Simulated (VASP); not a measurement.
Crystal: AlBH6.

```
CELL_PARAMETERS angstrom
4.08351 0.07923 -0.02676
2.02149 3.47376 0.07193
0.03461 2.18786 3.62897
ATOMIC_POSITIONS crystal
Al 0.99488 0.04012 0.02232
B 0.52500 0.94625 0.55603
H 0.65319 0.87817 0.22201
H 0.29287 0.07606 0.74462
H 0.48772 0.63452 0.63992
H 0.43443 0.39469 0.33357
H 0.17882 0.10876 0.28890
H 0.82453 0.86842 0.70741
```

```yaml
Program: VASP 6.6.1
Task: relaxation of cell and atoms
Functional: PBEsol
Potentials_or_basis: VASP PAW PBE potentials, release 64 (Al, B, H)
Cutoff: 600 eV
k_mesh: 6 × 6 × 6
Occupations: fermi-dirac, width 0.05 eV
Spin: no spin polarisation
```

At the start: pressure 7.4 GPa; volume 6.27 Å³/atom.

Question: Where does the relaxation end?

Answer: Over 28 steps the energy falls by 135.6 meV/atom and the volume is 6.20 Å³/atom (-1.1 %); space group P1 (No. 1, to 0.1 Å) before, R-3 (No. 148, to 0.1 Å).

The path:
```tsv
step	energy change (eV)	largest force (eV/Å)	pressure (GPa)	volume (Å³)
1	0.0000	2.2675	7.39	50.14
2	-0.6938	1.1758	-2.78	52.25
3	-0.7266	1.0847	-4.65	52.86
4	-0.8796	0.6454	-2.46	51.67
5	-0.9489	0.8549	0.78	50.18
6	-1.0074	0.3941	0.95	49.95
7	-1.0083	0.4520	1.03	49.92
8	-1.0373	0.2008	0.04	50.24
9	-1.0438	0.2162	-0.53	50.47
10	-1.0566	0.1460	-0.55	50.35
11	-1.0618	0.2204	-0.50	50.22
12	-1.0719	0.1259	0.05	49.89
13	-1.0733	0.1299	0.38	49.72
14	-1.0793	0.0751	0.31	49.72
15	-1.0802	0.0771	0.29	49.73
16	-1.0819	0.0461	-0.19	49.90
17	-1.0820	0.0481	-0.28	49.93
18	-1.0830	0.0342	-0.16	49.85
19	-1.0833	0.0428	-0.06	49.79
20	-1.0838	0.0258	0.04	49.70
21	-1.0839	0.0332	0.07	49.68
22	-1.0842	0.0251	-0.03	49.67
23	-1.0842	0.0253	-0.04	49.67
24	-1.0844	0.0119	-0.01	49.63
25	-1.0844	0.0132	0.01	49.61
26	-1.0845	0.0140	-0.01	49.60
27	-1.0845	0.0124	-0.01	49.60
28	-1.0845	0.0047	0.00	49.59
```

Final structure:
```yaml
crystal:
  lattice:
    - [4.00354, 0.05149, -0.03726]
    - [1.95771, 3.48933, 0.07454]
    - [0.00645, 2.21192, 3.63513]
  atoms:
    - { symbol: Al, position: [0.98638, 0.99325, 0.00165] }
    - { symbol: B, position: [0.48621, 0.99362, 0.50177] }
    - { symbol: H, position: [0.70020, 0.85252, 0.27886] }
    - { symbol: H, position: [0.27266, 0.13434, 0.72487] }
    - { symbol: H, position: [0.55952, 0.55637, 0.72457] }
    - { symbol: H, position: [0.41358, 0.43038, 0.27946] }
    - { symbol: H, position: [0.12242, 0.14300, 0.27921] }
    - { symbol: H, position: [0.85046, 0.84351, 0.72440] }
```

Caveat: the PAW data sets were made with another functional, which shifts forces and pressure a little.

Time and hardware: the PBEsol cell relaxation behind this (8 atoms in its input) took 16 min of wall time on one MPI rank of Intel Xeon 6975P-C (Granite Rapids). The command was `mpirun -np 1 vasp_std > vasp.out`. The host was shared with other jobs.
